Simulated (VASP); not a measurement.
# Eu (Fm-3m) in VASP: further runs

The runs below take Eu through single point, with r2SCAN.

All numbers are computed with VASP 6.6.1; they aren't measurements. Logs are shortened: lines on timing, memory, paths and dates and some standing lists are left out, and cuts for length are marked.

### 1 The cell of the first run

It takes space group Fm-3m (No. 225, cubic). The conventional cell has a = 5.300 Å, b = 5.300 Å, c = 5.300 Å, α = 90.00°, β = 90.00°, γ = 90.00°. Eu (site symmetry m-3m) has 12 Eu at 3.75 Å within 4.9 Å.

This isn't the form of Eu at room conditions, which is bcc.

### 2 Single point, r2SCAN

POSCAR

```
Eu
1.0
    0.0000000000      2.6500000000      2.6500000000
    2.6500000000      0.0000000000      2.6500000000
    2.6500000000      2.6500000000      0.0000000000
Eu
1
Direct
    0.0000000000      0.0000000000      0.0000000000
```

INCAR.step1

```
SYSTEM = Eu
ALGO = Normal
EDIFF = 1E-5
ENCUT = 800
GGA = PE
GGA_COMPAT = .FALSE.
ISMEAR = 0
LASPH = .TRUE.
LCHARG = .FALSE.
LMAXMIX = 6
LREAL = .FALSE.
LWAVE = .TRUE.
NBANDS = 14
NELM = 200
PREC = Accurate
SIGMA = 0.05
```

INCAR.step2

```
SYSTEM = Eu
ALGO = Normal
EDIFF = 1E-6
ENCUT = 800
GGA_COMPAT = .FALSE.
ISIF = 2
ISMEAR = 0
ISTART = 1
LASPH = .TRUE.
LCHARG = .FALSE.
LMAXMIX = 6
LMIXTAU = .TRUE.
LREAL = .FALSE.
LWAVE = .FALSE.
METAGGA = R2SCAN
NBANDS = 14
NELM = 200
PREC = Accurate
SIGMA = 0.05
```

KPOINTS

```
k-points
0
G
  4 4 4
  0 0 0
```

Potentials or basis: VASP PAW PBE potentials, release 64 (Eu).

Run with:

```console
cat potpaw_PBE.64/Eu/POTCAR > POTCAR
cp INCAR.step1 INCAR
mpirun -np 1 vasp_std > vasp.out
cp INCAR.step2 INCAR
mpirun -np 1 vasp_std > vasp.out
```

OUTCAR:

```text
SYSTEM = Eu
   EDIFF = 1E-6
   ENCUT = 800
   ISIF = 2
   ISMEAR = 0
   ISTART = 1
   LASPH = .TRUE.
   LREAL = .FALSE.
   METAGGA = R2SCAN
   NELM = 200
   PREC = Accurate

 ion  position               nearest neighbor table
   1  0.000  0.000  0.000-

  LATTYP: Found a face centered cubic cell.
 ALAT       =     5.3000000000

  Lattice vectors:

 A1 = (   0.0000000000,   2.6500000000,   2.6500000000)
 A2 = (   2.6500000000,   0.0000000000,   2.6500000000)
 A3 = (   2.6500000000,   2.6500000000,   0.0000000000)

Analysis of symmetry for initial positions (statically):
=====================================================================
 Subroutine PRICEL returns:
 Original cell was already a primitive cell.

 Routine SETGRP: Setting up the symmetry group for a
 face centered cubic supercell.

 Subroutine GETGRP returns: Found 48 space group operations
 (whereof 48 operations were pure point group operations)
 out of a pool of 48 trial point group operations.

The static configuration has the point symmetry O_h .

Analysis of symmetry for dynamics (positions and initial velocities):
=====================================================================
 Subroutine PRICEL returns:
 Original cell was already a primitive cell.

 Routine SETGRP: Setting up the symmetry group for a
 face centered cubic supercell.

 Subroutine GETGRP returns: Found 48 space group operations
 (whereof 48 operations were pure point group operations)
 out of a pool of 48 trial point group operations.

The dynamic configuration has the point symmetry O_h .

 Subroutine INISYM returns: Found 48 space group operations
 (whereof 48 operations are pure point group operations),
 and found     1 'primitive' translations

----------------------------------------------------------------------------------------

                                     Primitive cell

  volume of cell :      37.2192

  direct lattice vectors                    reciprocal lattice vectors
     0.000000000  2.650000000  2.650000000    -0.188679245  0.188679245  0.188679245
     2.650000000  0.000000000  2.650000000     0.188679245 -0.188679245  0.188679245
     2.650000000  2.650000000  0.000000000     0.188679245  0.188679245 -0.188679245

  length of vectors
     3.747665940  3.747665940  3.747665940     0.326802039  0.326802039  0.326802039

  position of ions in fractional coordinates (direct lattice)
     0.000000000  0.000000000  0.000000000

  ion indices of the primitive-cell ions
   primitive index   ion index
                 1           1

----------------------------------------------------------------------------------------

 KPOINTS: k-points

Automatic generation of k-mesh.
 Grid dimensions read from file:
 generate k-points for:    4    4    4

 Generating k-lattice:

  Cartesian coordinates                     Fractional coordinates (reciprocal lattice)
    -0.047169811  0.047169811  0.047169811     0.250000000  0.000000000  0.000000000
     0.047169811 -0.047169811  0.047169811     0.000000000  0.250000000  0.000000000
     0.047169811  0.047169811 -0.047169811     0.000000000  0.000000000  0.250000000

  Length of vectors
     0.081700510  0.081700510  0.081700510

  Shift w.r.t. Gamma in fractional coordinates (k-lattice)
     0.000000000  0.000000000  0.000000000

 Subroutine IBZKPT returns following result:
 ===========================================

 Found      8 irreducible k-points:

 Following reciprocal coordinates:
            Coordinates               Weight
  0.000000  0.000000  0.000000      1.000000
  0.250000  0.000000  0.000000      8.000000
  0.500000  0.000000  0.000000      4.000000
  0.250000  0.250000  0.000000      6.000000
  0.500000  0.250000  0.000000     24.000000
 -0.250000  0.250000  0.000000     12.000000
  0.500000  0.500000  0.000000      3.000000
 -0.250000  0.500000  0.250000      6.000000
   k-points           NKPTS =      8   k-points in BZ     NKDIM =      8   number of bands    NBANDS=     14
   number of dos      NEDOS =    301   number of ions     NIONS =      1
   total plane-waves  NPLWV =  46656
   dimension x,y,z NGX =    36 NGY =   36 NGZ =   36
   dimension x,y,z NGXF=    72 NGYF=   72 NGZF=   72
   ions per type =               1
   NGX,Y,Z   is equivalent  to a cutoff of  15.97, 15.97, 15.97 a.u.
   NGXF,Y,Z  is equivalent  to a cutoff of  31.94, 31.94, 31.94 a.u.
 SYSTEM =  Eu
   PREC   = accura    normal or accurate (medium, high low for compatibility)
   ISTART =      1    job   : 0-new  1-cont  2-samecut
   ICHARG =      0    charge: 1-file 2-atom 10-const
   ISPIN  =      1    spin polarized calculation?
   LNONCOLLINEAR =      F non collinear calculations
   LSORBIT =      F    spin-orbit coupling
   LASPH  =      T    aspherical Exc in radial PAW
   ENCUT  =  800.0 eV  58.80 Ry    7.67 a.u.   8.64  8.64  8.64*2*pi/ulx,y,z
   NELM   =    200;   NELMIN=  2; NELMDL=  0     # of ELM steps
   EDIFF  = 0.1E-05   stopping-criterion for ELM
   LREAL  =      F    real-space projection
[... 7 lines left out ...]
   TEBEG  =    0.0;   TEEND  =   0.0 temperature during run
   PSTRESS=    0.0 pullay stress
   NELECT =      17.0000    total number of electrons
   NUPDOWN=      -1.0000    fix difference up-down
   EMIN   =  10.00;   EMAX   =-10.00  energy-range for DOS
   EFERMI =   0.00;   METHOD = LEGACY
   ISMEAR =     0;   SIGMA  =   0.05  broadening in eV -4-tet -1-fermi 0-gaus
   EFERMI_NEDOS =   21; number of points for ismear=-14 and -15
   IALGO  =     38    algorithm
   IMIX   =      4    mixing-type and parameters
     AMIX     =   0.40;   BMIX     =  1.00
     AMIX_MAG =   1.60;   BMIX_MAG =  1.00
  volume/ion in A,a.u.               =      37.22       251.17
  Fermi-wavevector in a.u.,A,eV,Ry     =   1.260768  2.382507 21.626958  1.589537
  Thomas-Fermi vector in A             =   2.394261
   LORBIT       =      0    0 simple, 1 ext, 2 COOP (PROOUT), +10 PAW based schemes
   METAGGA = R2SCAN    functional components
   LHFCALC =     F    Hartree Fock is set to
   AEXX    =    0.0000 exact exchange contribution
   IVDW    =     0    specifies the selected vdW correction
   LEPSILON=     F    determine dielectric tensor
   LRPA    =     F    only Hartree local field effects (RPA)
 non-spin polarized calculation
 Gauss-broadening in eV      SIGMA  =   0.05
  energy-cutoff  :      800.00
  volume of cell :       37.22
 maximum number of plane-waves:      1924
 NGX is ok and might be reduce to    36

 number of electron      17.0000001 magnetization

 Free energy of the ion-electron system (eV)
  ---------------------------------------------------
  ext. energy  EPLUGINS =         0.00000000
  ---------------------------------------------------
  free energy    TOTEN  =       -29.52525069 eV

  energy without entropy =      -29.45295846  energy(sigma->0) =      -29.48910458

 E-fermi :   2.3531     XC(G=0): -10.1107

 val. band max:        2.3496492496   @ k =  -0.2500   0.5000   0.2500
 cond. band min:       2.3542818209   @ k =   0.2500   0.2500   0.0000
 fundamental gap:      0.0046325714
 Fermi energy:         2.3530914146

 k-point     1 :       0.0000    0.0000    0.0000
  band No.  band energies     occupation
      1     -40.0823      2.00000
      2     -18.1065      2.00000
      3     -18.1065      2.00000
      4     -18.1065      2.00000
      5      -1.8012      2.00000
      6       2.1772      2.00000
      7       2.3010      1.85960
      8       2.3010      1.85960
      9       2.3010      1.85959
     10       2.4907      0.00010
     11       2.4907      0.00010
     12       2.4907      0.00010
     13       4.9189      0.00000
     14       4.9189      0.00000

 k-point     2 :       0.2500    0.0000    0.0000
  band No.  band energies     occupation
      1     -40.0527      2.00000
      2     -18.4479      2.00000
      3     -18.1488      2.00000
      4     -18.1488      2.00000
      5      -0.3919      2.00000
      6       2.1864      2.00000
      7       2.2569      1.99347
      8       2.3430      1.22421
      9       2.3430      1.22421
     10       2.3964      0.22057
     11       2.3964      0.22056
     12       2.4939      0.00007
     13       3.9108      0.00000
     14       5.1970      0.00000

 k-point     3 :       0.5000    0.0000    0.0000
  band No.  band energies     occupation
      1     -40.0229      2.00000
      2     -18.7667      2.00000
      3     -18.1906      2.00000
      4     -18.1906      2.00000
      5       0.9367      2.00000
      6       2.1785      2.00000
      7       2.3020      1.85184
      8       2.3020      1.85183
      9       2.3735      0.56329
     10       2.4526      0.00487
     11       2.4526      0.00487
     12       2.4971      0.00005
     13       3.8388      0.00000
     14       4.6883      0.00000

 k-point     4 :       0.2500    0.2500    0.0000
  band No.  band energies     occupation
      1     -40.0430      2.00000
      2     -18.4334      2.00000
      3     -18.2237      2.00000
      4     -18.2237      2.00000
      5       0.0382      2.00000
      6       2.1459      2.00000
      7       2.2482      1.99698
      8       2.3543      0.97314
      9       2.3543      0.97313
     10       2.3968      0.21657
     11       2.3968      0.21656
     12       2.3999      0.18598
     13       3.3701      0.00000
     14       4.9608      0.00000

 k-point     5 :       0.5000    0.2500    0.0000
  band No.  band energies     occupation
      1     -40.0132      2.00000
      2     -18.6523      2.00000
      3     -18.3658      2.00000
      4     -18.2653      2.00000
      5       1.5950      2.00000
      6       2.2096      1.99995
      7       2.2637      1.98858
      8       2.3179      1.68083
      9       2.3646      0.74379
     10       2.3837      0.38662
     11       2.4351      0.02040
     12       2.4901      0.00011
     13       2.8455      0.00000
     14       4.0739      0.00000

 k-point     6 :      -0.2500    0.2500    0.0000
  band No.  band energies     occupation
      1     -40.0230      2.00000
      2     -18.5827      2.00000
      3     -18.3815      2.00000
      4     -18.1913      2.00000
      5       1.3850      2.00000
      6       2.1716      2.00000
      7       2.2365      1.99902
      8       2.3363      1.36477
      9       2.3464      1.14905
     10       2.3784      0.47392
     11       2.4315      0.02657
     12       2.4623      0.00202
     13       3.4980      0.00000
     14       3.7789      0.00000

 k-point     7 :       0.5000    0.5000    0.0000
  band No.  band energies     occupation
      1     -40.0034      2.00000
      2     -18.7220      2.00000
      3     -18.3385      2.00000
      4     -18.3385      2.00000
      5       1.0571      2.00000
      6       2.0167      2.00000
      7       2.3233      1.59979
      8       2.3241      1.58787
      9       2.3241      1.58784
     10       2.3323      1.44389
     11       2.4267      0.03745
     12       2.4267      0.03745
     13       2.4715      0.00081
     14       5.4204      0.00000

 k-point     8 :      -0.2500    0.5000    0.2500
  band No.  band energies     occupation
      1     -40.0033      2.00000
      2     -18.5343      2.00000
      3     -18.5343      2.00000
      4     -18.3491      2.00000
      5       1.9372      2.00000
      6       2.2520      1.99576
      7       2.2881      1.93402
      8       2.2881      1.93402
      9       2.3496      1.07756
     10       2.3496      1.07756
     11       2.4710      0.00085
     12       2.6059      0.00000
     13       3.4036      0.00000
     14       3.4036      0.00000

------------------------ aborting loop because EDIFF is reached ----------------------------------------

  FORCE on cell =-STRESS in cart. coord.  units (eV):
  Direction    XX          YY          ZZ          XY          YZ          ZX
  --------------------------------------------------------------------------------------
  -------------------------------------------------------------------------------------
  Total       -1.1722779     -1.1722779     -1.1722779      0.0000000      0.0000000      0.0000000
  in kB      -50.4630546    -50.4630546    -50.4630546      0.0000000      0.0000000      0.0000000
  external PRESSURE =     -50.4630546 kB  Pullay stress =       0.0000000 kB

 VOLUME and BASIS-vectors are now :
 -----------------------------------------------------------------------------
  energy-cutoff  :      800.00
  volume of cell :       37.22
      direct lattice vectors                 reciprocal lattice vectors
     0.000000000  2.650000000  2.650000000    -0.188679245  0.188679245  0.188679245
     2.650000000  0.000000000  2.650000000     0.188679245 -0.188679245  0.188679245
     2.650000000  2.650000000  0.000000000     0.188679245  0.188679245 -0.188679245

 POSITION                                       TOTAL-FORCE (eV/Angst)
 -----------------------------------------------------------------------------------
      0.00000      0.00000      0.00000        -0.000000     -0.000000      0.000000
 -----------------------------------------------------------------------------------
    total drift:                               -0.000000     -0.000000      0.000000

  FREE ENERGIE OF THE ION-ELECTRON SYSTEM (eV)
  ---------------------------------------------------
  free  energy   TOTEN  =       -29.5252506887 eV

  energy  without entropy=      -29.4529584621  energy(sigma->0) =      -29.48910458
```

It took 2.1 min on 1 thread of Intel Xeon 8481C, shared host; peak memory 0.24 GiB.

Results:

```
Free energy            : -29.5253 eV
Pressure               : -5.0 GPa
Band gap on the k mesh : zero (an odd number of electrons rules out a gap without spin polarisation)
```

Caveat: the k points lie up to 0.51 Å⁻¹ apart, too coarse for converged energies and pressures of a metal; the PAW data sets were made with another functional, which shifts forces and pressure a little; spin-orbit coupling is left out, which moves the levels of the heavy elements; semilocal functionals describe open f shells poorly, which spoils levels, moments and volumes. Spin polarisation is off, so any magnetic state and its effect on volume and gap are missing.

### 3 Single point, r2SCAN

POSCAR is that of step 2.

INCAR.step1

```
PREC = Accurate
ENCUT = 800
ISMEAR = 0
SIGMA = 0.05
LREAL = False
LASPH = True
NELM = 200
NBANDS = 14
GGA = PE
ALGO = Normal
EDIFF = 1E-5
LWAVE = True
LCHARG = False
GGA_COMPAT = False
LMAXMIX = 6
```

INCAR.step2

```
PREC = Accurate
ENCUT = 800
EDIFF = 1E-6
ISMEAR = 0
SIGMA = 0.05
LREAL = False
LASPH = True
NELM = 200
ALGO = Normal
ISIF = 2
LWAVE = False
LCHARG = True
METAGGA = R2SCAN
LMIXTAU = True
LELF = True
LVHAR = True
NBANDS = 14
ISTART = 1
GGA_COMPAT = False
LMAXMIX = 6
```

KPOINTS

```
Automatic mesh
0
Gamma
  4 4 4
```

Potentials or basis: VASP PAW PBE potentials, release 64 (Eu).

Run with:

```console
cat potpaw_PBE.64/Eu/POTCAR > POTCAR
cp INCAR.step1 INCAR
mpirun -np 1 vasp_std > vasp.out
cp INCAR.step2 INCAR
mpirun -np 1 vasp_std > vasp.out
```

Wall time 1.7 min (1 thread of Intel Xeon 8481C, shared host); peak memory 0.24 GiB.

Results (log left out):

```
Free energy            : -29.5253 eV
Pressure               : -5.0 GPa
Band gap on the k mesh : zero (an odd number of electrons rules out a gap without spin polarisation)
```

Levels at points of the mesh, in eV from the Fermi level:
```tsv
k point	band 5	band 6	band 7	band 8	band 9	band 10	band 11	band 12	band 13	band 14
(0.00, 0.00, 0.00)	-4.15	-0.18	-0.05	-0.05	-0.05	0.14	0.14	0.14	2.57	2.57
(0.50, 0.00, 0.00)	-1.42	-0.17	-0.05	-0.05	0.02	0.10	0.10	0.14	1.49	2.34
(0.50, 0.50, 0.00)	-1.30	-0.34	-0.03	-0.03	-0.03	-0.02	0.07	0.07	0.12	3.07
```

Caveat: the k points lie up to 0.51 Å⁻¹ apart, too coarse for converged energies and pressures of a metal; the PAW data sets were made with another functional, which shifts forces and pressure a little; spin-orbit coupling is left out, which moves the levels of the heavy elements; semilocal functionals describe open f shells poorly, which spoils levels, moments and volumes. Spin polarisation is off, so any magnetic state and its effect on volume and gap are missing.
